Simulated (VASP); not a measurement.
Here is a VASP 6.6.1 calculation.

INCAR

```
SYSTEM = ZnIF
PREC = Accurate
ENCUT = 520
EDIFF = 1E-6
ISMEAR = 0
SIGMA = 0.01
LREAL = .False.
LASPH = .True.
NELM = 80
ALGO = Normal
ISIF = 2
LWAVE = .False.
LCHARG = .False.
LDIPOL = .True.
IDIPOL = 3
DIPOL = 0.5 0.5 0.312
NBANDS = 20
```

Contents of KPOINTS:

```
regular mesh
0
Gamma
  12 12 1
  0 0 0
```

Contents of POSCAR:

```
ZnIF
1.0
    3.7164122115      0.0000000000      0.0000000000
   -1.8582061058      3.2185073861      0.0000000000
    0.0000000000      0.0000000000     28.8618571336
Zn F I
1 1 1
Direct
    0.0000000000      0.0000000000      0.3219481122
    0.3333333333      0.6666666667      0.3496991472
    0.6666666667      0.3333333333      0.2638434774
```

Potentials or basis: VASP PAW LDA potentials, release 64 (Zn, F, I).

The run is started by

```console
$ cat potpaw_LDA.64/Zn/POTCAR potpaw_LDA.64/F/POTCAR potpaw_LDA.64/I/POTCAR > POTCAR
$ mpirun -np 1 vasp_std > vasp.out
```

(1) Estimate the band gap on the k mesh.

(2) Predict the largest force.

Results:

(1) 1.18 eV, direct.

(2) 0.398 eV/Å.

Caveat: spin-orbit coupling is left out, which moves the levels of the heavy elements.

Cost: the LDA single point behind this (3 atoms in its input) needed 2.4 min on one MPI rank of Intel Xeon 6975P-C (Granite Rapids). The host was shared with other jobs.
